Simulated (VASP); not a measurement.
Set up this calculation in VASP 6.6.1, as the native input.

```yaml
Task: single point
Functional: PBE
Potentials_or_basis: VASP PAW PBE potentials, release 64 (Yb, Ti_sv)
Cutoff: 520 eV
k_mesh: 6 × 6 × 6
Occupations: gaussian, width 0.1 eV
Spin: no spin polarisation
Dipole_correction: no
Further_INCAR_settings: ALGO = Normal; EDIFF = 1e-07; NBANDS = 37
```

The structure of Yb2Ti lies in POSCAR:

```
Yb2Ti
1.0
   -2.7432922926      2.7432922926      3.0725962444
    2.7432922926     -2.7432922926      3.0725962444
    2.7432922926      2.7432922926     -3.0725962444
Yb Ti
2 1
Direct
    0.5000000000      0.0000000000      0.5000000000
    0.0000000000      0.5000000000      0.5000000000
    0.0000000000      0.0000000000      0.0000000000
```

The cell was generated, and may not be a known phase.

The input as run:

INCAR

```
SYSTEM = Yb2Ti
ALGO = Normal
EDIFF = 1E-7
ENCUT = 520
GGA = PE
ISIF = 2
ISMEAR = 0
LASPH = .True.
LCHARG = .False.
LREAL = .False.
LWAVE = .False.
NBANDS = 37
NELM = 60
PREC = Accurate
SIGMA = 0.1
```

KPOINTS

```
k-points
0
Gamma
  6 6 6
  0 0 0
```

Potentials or basis: VASP PAW PBE potentials, release 64 (Yb, Ti_sv).

Run with:

```sh
$ cat potpaw_PBE.64/Yb/POTCAR potpaw_PBE.64/Ti_sv/POTCAR > POTCAR
$ mpirun -np 1 vasp_std > vasp.out
```

It gave:

| Quantity | Value |
| --- | --- |
| Pressure | 0.0 GPa |
| Band gap on the k mesh | zero (bands 30 and 31 overlap by 0.66 eV) |

Caveat: spin-orbit coupling is left out, which moves the levels of the heavy elements.

Run time: 8.2 min on 1 thread of Intel(R) Xeon(R) Platinum 8375C CPU @ 2.90GHz (Ice Lake), on a shared host, peak memory 0.3 GiB.
